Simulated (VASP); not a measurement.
# LiH (P2_1/m) in VASP: single point with HSE06

Aim: the single point of LiH with HSE06.

Program: VASP 6.6.1. These are calculated values, not measurements. Logs are shortened: lines on timing, memory, paths and dates and some standing lists are left out, and cuts for length are marked.

## Step 1: The cell of the first run

It takes space group P2_1/m (No. 11, monoclinic). Conventional cell: a = 3.214 Å, b = 4.068 Å, c = 3.256 Å, α = 90.00°, β = 118.71°, γ = 90.00°. Li (site symmetry m) has 5 H at 1.88 to 2.03 Å within 2.5 Å. Within 2.5 Å of H (site symmetry m) lie 5 Li at 1.88 to 2.03 Å.

## Step 2: Single point, HSE06 (shear xy strain +3.0%)

POSCAR

```
LiH
1.0
    3.2558279722      0.0488374196      0.0000000000
   -1.5856195400      2.7952110245      0.0000000000
    0.0000000000      0.0000000000      4.0684430029
Li H
2 2
Direct
    0.3299832932      0.6668291668     -0.0625000000
    0.6700167068      0.3331708332      0.4375000000
    0.3294235756      0.6668354900      0.4375000000
    0.6705764244      0.3331645100      0.9375000000
```

INCAR.step1

```
  PREC = Accurate
  ENCUT = 520
  EDIFF = 1E-5
  ISMEAR = 0
  SIGMA = 0.01
  LREAL = F
  LASPH = T
  NELM = 100
  ALGO = Normal
  ISIF = 2
  LWAVE = T
  NBANDS = 12
  GGA = PE
```

INCAR.step2

```
  PREC = Accurate
  ENCUT = 520
  EDIFF = 1E-6
  ISMEAR = 0
  SIGMA = 0.01
  LREAL = F
  LASPH = T
  NELM = 100
  ALGO = Normal
  ISIF = 2
  LWAVE = F
  LCHARG = T
  GGA = PE
  LHFCALC = T
  HFSCREEN = 0.2079
  PRECFOCK = Normal
  LELF = T
  LVHAR = T
  NBANDS = 12
  ISTART = 1
```

KPOINTS

```
Automatic mesh
0
Gamma
  6 6 4
```

Potentials or basis: VASP PAW PBE potentials, release 64 (Li_sv, H).

Command:

```bash
$ cat potpaw_PBE.64/Li_sv/POTCAR potpaw_PBE.64/H/POTCAR > POTCAR
$ cp INCAR.step1 INCAR
$ mpirun -np 1 vasp_std > vasp.out
$ cp INCAR.step2 INCAR
$ mpirun -np 1 vasp_std > vasp.out
```

OUTCAR:

```text
PREC = Accurate
   ENCUT = 520
   EDIFF = 1E-6
   ISMEAR = 0
   LREAL = F
   LASPH = T
   NELM = 100
   ISIF = 2
   GGA = PE
   LHFCALC = T
   HFSCREEN = 0.2079
   PRECFOCK = Normal
   ISTART = 1

 ion  position               nearest neighbor table
   1  0.330  0.667  0.938-
   2  0.670  0.333  0.438-
   3  0.329  0.667  0.438-
   4  0.671  0.333  0.938-

  Warning from LATTYP: Monoclinic adjustment (A1->A3, A2->A1, A3->A2)!
  LATTYP: Found a simple monoclinic cell.
 ALAT       =     3.2136263002
 B/A-ratio  =     1.2659975439
 C/A-ratio  =     1.0132460741
 COS(beta)  =    -0.4803040536

  Lattice vectors:

 A1 = (  -1.5856195400,   2.7952110245,   0.0000000000)
 A2 = (   0.0000000000,   0.0000000000,   4.0684430029)
 A3 = (   3.2558279722,   0.0488374196,   0.0000000000)

Analysis of symmetry for initial positions (statically):
=====================================================================
 Subroutine PRICEL returns:
 Original cell was already a primitive cell.

 Routine SETGRP: Setting up the symmetry group for a
 simple monoclinic supercell.

 Subroutine GETGRP returns: Found  4 space group operations
 (whereof  1 operations were pure point group operations)
 out of a pool of  4 trial point group operations.

The static configuration has the point symmetry C_1 .
 The point group associated with its full space group is C_2h.

Analysis of symmetry for dynamics (positions and initial velocities):
=====================================================================
 Subroutine PRICEL returns:
 Original cell was already a primitive cell.

 Routine SETGRP: Setting up the symmetry group for a
 simple monoclinic supercell.

 Subroutine GETGRP returns: Found  4 space group operations
 (whereof  1 operations were pure point group operations)
 out of a pool of  4 trial point group operations.

The dynamic configuration has the point symmetry C_1 .
 The point group associated with its full space group is C_2h.

 Subroutine INISYM returns: Found  4 space group operations
 (whereof  1 operations are pure point group operations),
 and found     1 'primitive' translations

----------------------------------------------------------------------------------------

                                     Primitive cell

  volume of cell :      37.3408

  direct lattice vectors                    reciprocal lattice vectors
     3.255827972  0.048837420  0.000000000     0.304550135  0.172759996  0.000000000
    -1.585619540  2.795211024  0.000000000    -0.005321045  0.354736311  0.000000000
     0.000000000  0.000000000  4.068443003     0.000000000  0.000000000  0.245794275

  length of vectors
     3.256194232  3.213626300  4.068443003     0.350138259  0.354776217  0.245794275

  position of ions in fractional coordinates (direct lattice)
     0.329983293  0.666829167  0.937500000
     0.670016707  0.333170833  0.437500000
     0.329423576  0.666835490  0.437500000
     0.670576424  0.333164510  0.937500000

  ion indices of the primitive-cell ions
   primitive index   ion index
                 1           1
                 2           2
                 3           3
                 4           4

----------------------------------------------------------------------------------------

 KPOINTS: Automatic mesh

Automatic generation of k-mesh.
 Grid dimensions read from file:
 generate k-points for:    6    6    4

 Generating k-lattice:

  Cartesian coordinates                     Fractional coordinates (reciprocal lattice)
     0.050758356  0.028793333  0.000000000     0.166666667 -0.000000000  0.000000000
    -0.000886841  0.059122719  0.000000000     0.000000000  0.166666667  0.000000000
     0.000000000  0.000000000  0.061448569     0.000000000  0.000000000  0.250000000

  Length of vectors
     0.058356377  0.059129369  0.061448569

  Shift w.r.t. Gamma in fractional coordinates (k-lattice)
     0.000000000  0.000000000  0.000000000

 Subroutine IBZKPT returns following result:
 ===========================================

 Found     60 irreducible k-points:

 Following reciprocal coordinates:
            Coordinates               Weight
  0.000000  0.000000  0.000000      1.000000
  0.166667  0.000000  0.000000      2.000000
  0.333333  0.000000  0.000000      2.000000
  0.500000 -0.000000  0.000000      1.000000
  0.000000  0.166667  0.000000      2.000000
  0.166667  0.166667  0.000000      2.000000
[... 16 lines left out ...]
  0.333333  0.000000  0.250000      4.000000
  0.500000 -0.000000  0.250000      2.000000
 [... further k-points ...]
   k-points           NKPTS =     60   k-points in BZ     NKDIM =    144   number of bands    NBANDS=     12
   number of dos      NEDOS =    301   number of ions     NIONS =      4
   total plane-waves  NPLWV =  17280
   dimension x,y,z NGX =    24 NGY =   24 NGZ =   30
   dimension x,y,z NGXF=    48 NGYF=   48 NGZF=   60
   ions per type =               2   2
   NGX,Y,Z   is equivalent  to a cutoff of  12.25, 12.42, 12.26 a.u.
   NGXF,Y,Z  is equivalent  to a cutoff of  24.51, 24.83, 24.52 a.u.
 SYSTEM =  unknown system
   PREC   = accura    normal or accurate (medium, high low for compatibility)
   ISTART =      1    job   : 0-new  1-cont  2-samecut
   ICHARG =      0    charge: 1-file 2-atom 10-const
   ISPIN  =      1    spin polarized calculation?
   LNONCOLLINEAR =      F non collinear calculations
   LSORBIT =      F    spin-orbit coupling
   LASPH  =      T    aspherical Exc in radial PAW
   ENCUT  =  520.0 eV  38.22 Ry    6.18 a.u.   6.05  5.98  7.56*2*pi/ulx,y,z
   NELM   =    100;   NELMIN=  2; NELMDL=  0     # of ELM steps
   EDIFF  = 0.1E-05   stopping-criterion for ELM
   LREAL  =      F    real-space projection
   EDIFFG = 0.1E-04   stopping-criterion for IOM
   NSW    =      0    number of steps for IOM
   IBRION =     -1    ionic relax: 0-MD 1-quasi-New 2-CG
   NFREE  =      0    steps in history (QN), initial steepest desc. (CG)
   ISIF   =      2    stress and relaxation
   ISYM   =      3    0-nonsym 1-usesym 2-fastsym
   POTIM  = 0.5000    time-step for ionic-motion
   TEBEG  =    0.0;   TEEND  =   0.0 temperature during run
   PSTRESS=    0.0 pullay stress
   NELECT =       8.0000    total number of electrons
   NUPDOWN=      -1.0000    fix difference up-down
   EMIN   =  10.00;   EMAX   =-10.00  energy-range for DOS
   EFERMI =   0.00;   METHOD = LEGACY
   ISMEAR =     0;   SIGMA  =   0.01  broadening in eV -4-tet -1-fermi 0-gaus
   EFERMI_NEDOS =   21; number of points for ismear=-14 and -15
   IALGO  =     38    algorithm
   IMIX   =      1    mixing-type and parameters
     AMIX     =   0.40;   BMIX     =  1.00
     AMIX_MAG =   1.60;   BMIX_MAG =  1.00
  volume/ion in A,a.u.               =       9.34        63.00
  Fermi-wavevector in a.u.,A,eV,Ry     =   0.979588  1.851153 13.056052  0.959593
  Thomas-Fermi vector in A             =   2.110453
   LORBIT       =      0    0 simple, 1 ext, 2 COOP (PROOUT), +10 PAW based schemes
   GGA     = PE    functional components
   LHFCALC =     T    Hartree Fock is set to
   PRECFOCK=normal    Normal, Fast or Accurate (Low or Medium for compatibility)
   ENCUT4O =  -1.0   cutoff for four orbital integrals eV
   NKREDX  =     1    reduce k-point grid by
   NKREDY  =     1    reduce k-point grid by
   NKREDZ  =     1    reduce k-point grid by
   AEXX    =    0.2500 exact exchange contribution
   HFSCREEN=    0.2079 screening length (either q_TF or 0.3 A-1)
   HFSCREENC=   0.2079 screening length for correlation (either q_TF or 0.3 A-1)
   ENCUTFOCK=  -1.0 apply spherical cutoff to Coloumb kernel
   IVDW    =     0    specifies the selected vdW correction
   LEPSILON=     F    determine dielectric tensor
   LRPA    =     F    only Hartree local field effects (RPA)
 non-spin polarized calculation
 Gauss-broadening in eV      SIGMA  =   0.01
  energy-cutoff  :      520.00
  volume of cell :       37.34
 maximum number of plane-waves:      1022
  NGX = 20; NGY = 18; NGZ = 24

 number of electron       8.0000002 magnetization

 Free energy of the ion-electron system (eV)
  ---------------------------------------------------
  ext. energy  EPLUGINS =         0.00000000
  ---------------------------------------------------
  free energy    TOTEN  =       -13.46810226 eV

  energy without entropy =      -13.46810226  energy(sigma->0) =      -13.46810226

 E-fermi :  -0.7082     XC(G=0):  -6.6281

 val. band max:       -0.8309357710   @ k =   0.0000   0.0000   0.0000
 cond. band min:       1.9086002207   @ k =   0.3333   0.3333   0.0000
 fundamental gap:      2.7395359917
 Fermi energy:        -0.7081683220

 k-point     1 :       0.0000    0.0000    0.0000
  band No.  band energies     occupation
      1     -48.4668      2.00000
      2     -48.4064      2.00000
      3      -6.6470      2.00000
      4      -0.8309      2.00000
      5       3.2227      0.00000
      6      10.9247      0.00000
      7      11.4060      0.00000
      8      12.0192      0.00000
      9      13.6862      0.00000
     10      14.0715      0.00000
     11      15.7324      0.00000
     12      18.4611      0.00000

 k-point     2 :       0.1667    0.0000    0.0000
  band No.  band energies     occupation
      1     -48.4611      2.00000
      2     -48.4078      2.00000
      3      -6.2812      2.00000
      4      -1.0476      2.00000
      5       3.7390      0.00000
      6       8.1430      0.00000
      7       9.9376      0.00000
      8      11.6122      0.00000
      9      14.9910      0.00000
     10      15.6416      0.00000
     11      15.7783      0.00000
     12      16.0454      0.00000
[... 301 lines left out ...]
 k-point    23 :       0.3333    0.0000    0.2500
  band No.  band energies     occupation
      1     -48.4421      2.00000
      2     -48.4173      2.00000
      3      -4.9087      2.00000
      4      -2.6605      2.00000
      5       4.7493      0.00000
      6       6.9966      0.00000
      7       9.0842      0.00000
      8       9.3135      0.00000
      9      13.4313      0.00000
     10      13.9309      0.00000
     11      14.3214      0.00000
     12      16.4225      0.00000

 k-point    24 :       0.5000   -0.0000    0.2500
  band No.  band energies     occupation
      1     -48.4347      2.00000
      2     -48.4203      2.00000
      3      -3.8803      2.00000
      4      -3.2075      2.00000
      5       4.0708      0.00000
      6       6.2653      0.00000
      7       8.5939      0.00000
      8       9.0615      0.00000
      9      12.9728      0.00000
     10      13.1849      0.00000
     11      14.6861      0.00000
     12      16.0780      0.00000

 [... further k-points ...]

------------------------ aborting loop because EDIFF is reached ----------------------------------------

  FORCE on cell =-STRESS in cart. coord.  units (eV):
  Direction    XX          YY          ZZ          XY          YZ          ZX
  --------------------------------------------------------------------------------------
  -------------------------------------------------------------------------------------
  Total       -0.1107020     -0.0970356     -0.1148731     -0.0697122      0.0000000      0.0000000
  in kB       -4.7498715     -4.1634896     -4.9288400     -2.9911300      0.0000000      0.0000000
  external PRESSURE =      -4.6140670 kB  Pullay stress =       0.0000000 kB

 VOLUME and BASIS-vectors are now :
 -----------------------------------------------------------------------------
  energy-cutoff  :      520.00
  volume of cell :       37.34
      direct lattice vectors                 reciprocal lattice vectors
     3.255827972  0.048837420  0.000000000     0.304550135  0.172759996  0.000000000
    -1.585619540  2.795211024  0.000000000    -0.005321045  0.354736311  0.000000000
     0.000000000  0.000000000  4.068443003     0.000000000  0.000000000  0.245794275

 POSITION                                       TOTAL-FORCE (eV/Angst)
 -----------------------------------------------------------------------------------
      0.01703      1.88004      3.81417        -0.000999     -0.000240      0.000000
      1.65318      0.96400      1.77994         0.000999      0.000240      0.000000
      0.01520      1.88003      1.77994         0.000403      0.000015      0.000000
      1.65501      0.96401      3.81417        -0.000403     -0.000015      0.000000
 -----------------------------------------------------------------------------------
    total drift:                                0.000000     -0.000000      0.000017

  FREE ENERGIE OF THE ION-ELECTRON SYSTEM (eV)
  ---------------------------------------------------
  free  energy   TOTEN  =       -13.4681022631 eV

  energy  without entropy=      -13.4681022631  energy(sigma->0) =      -13.46810226
```

Wall time 22 min (1 thread of Intel Xeon Platinum 8259CL at 2.50GHz (Skylake/Cascade Lake), shared host); peak memory 0.26 GiB.

Results:

| Item | Value |
| --- | --- |
| Free energy | -13.4681 eV |
| Band gap on the k mesh | 2.74 eV (least direct gap 4.05 eV) |

Caveat: the cell differs from its parent crystal (shear xy strain +3.0%); the cutoff is under 1.25 times the usual one of these potentials, so pressure, stress and relaxed cells hold a basis-set (Pulay) error; the structure was generated, so it needn't be the stable form of LiH; the PAW data sets were made with another functional, which shifts forces and pressure a little.
